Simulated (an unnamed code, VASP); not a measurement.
Two plane-wave programs on Y4N3

INCAR

```
PREC     = Accurate       # precision mode
ENCUT    = 600            # plane-wave cutoff, eV
EDIFF    = 1E-7           # SCF threshold, eV
ISMEAR   = 0              # smearing method
SIGMA    = 0.2            # smearing width, eV
LREAL    = False          # projectors in reciprocal space
LASPH    = True           # aspherical terms in the spheres
NELM     = 80             # most SCF steps
ALGO     = Normal         # electronic algorithm
ISIF     = 3              # what is computed and relaxed
LWAVE    = False          # write WAVECAR
LCHARG   = False          # write CHGCAR
GGA      = PE             # functional
IBRION   = 2              # ionic algorithm
NSW      = 36             # ionic steps
EDIFFG   = -0.08          # ionic threshold
```

KPOINTS

```
Automatic mesh
0
Gamma
  4 4 3
```

The input POSCAR:

```
Y4N3
1.0
    5.2547277100      0.0000000000      0.0000000000
   -2.6273638600      4.5507276900      0.0000000000
    0.0000000000      0.0000000000      5.9221953000
Y N
4 3
Direct
    0.3333333300      0.6666666700      0.1707577300
    0.6666666700      0.3333333300      0.1707577300
    0.3333333300      0.6666666700      0.7094139000
    0.6666666700      0.3333333300      0.7094139000
    0.5000000000      0.0000000000      0.5608198000
    0.0000000000      0.5000000000      0.5608198000
    0.5000000000      0.5000000000      0.5608198000
```

Input for the unnamed code:

```yaml
crystal:
  lattice:
    - [5.25472771, 0.0, 0.0]
    - [-2.62736386, 4.55072769, 0.0]
    - [0.0, 0.0, 5.9221953]
  atoms:
    - { symbol: "Y", position: [0.33333333, 0.66666667, 0.17075773] }
    - { symbol: "Y", position: [0.66666667, 0.33333333, 0.17075773] }
    - { symbol: "Y", position: [0.33333333, 0.66666667, 0.7094139] }
    - { symbol: "Y", position: [0.66666667, 0.33333333, 0.7094139] }
    - { symbol: "N", position: [0.5, 0.0, 0.5608198] }
    - { symbol: "N", position: [0.0, 0.5, 0.5608198] }
    - { symbol: "N", position: [0.5, 0.5, 0.5608198] }
basis:
  ecutwfc: 420
kpoints:
  mp_grid: { grid: [4, 4, 3] }
hamiltonian:
  xc: pbe
scf:
  occupations: { method: gaussian, width: 0.2 }
  lower_state_search: "off"
output:
  forces: true
  stress: true
  eigenvalues: true
relax:
  adjacent_minimum: "off"
  f_tol: 0.08
  max_steps: 16
  cell: { stress_tol: 0.8 }
```

Alike in both runs: task relaxation of cell and atoms; functional PBE; k mesh 4 × 4 × 3; occupations gaussian, width 0.2 eV; no spin polarisation.

|  | VASP | unnamed code |
| --- | --- | --- |
| version | VASP 6.6.1 | unnamed code |
| potentials or method | VASP PAW PBE potentials, release 64 (Y_sv, N) | scalar-relativistic, plane waves, PAW |
| plane-wave cutoff (eV) | 600 | 420 |
| valence electrons in the cell | 59 | 59 |

The unnamed code gave:

```
gap on the k mesh at the Fermi level, each at its own relaxed structure (eV)  : none
relaxed volume (Å³/atom)                                                      : 30.68
relaxed length of the cell vector where the two differ most in proportion (Å) : 6.707
```

Task: Which values does VASP return?

Result: gap on the k mesh at the Fermi level, each at its own relaxed structure (eV): none; relaxed volume (Å³/atom): 30.57; relaxed length of the cell vector where the two differ most in proportion (Å): 6.690.

A gap of «none» marks a metal or a gap that the smearing closes.

Noted on VASP's run: the volume moved by over 15 %.

Cost of the runs:

- unnamed code: 40 s of wall time on 1 thread of an Intel Xeon Platinum 8375C (Ice Lake), started by `dft run input.yaml --threads 1 --pin off --max-ram 2560MiB --backend cpu --events-out ev --progress --plain --runs-dir out`.

Each run was timed once on a host shared with other jobs, which can slow it. The unnamed code's time covers its whole relaxation, of 10 steps. The unnamed code was a development build. These times show the scale of the cost.
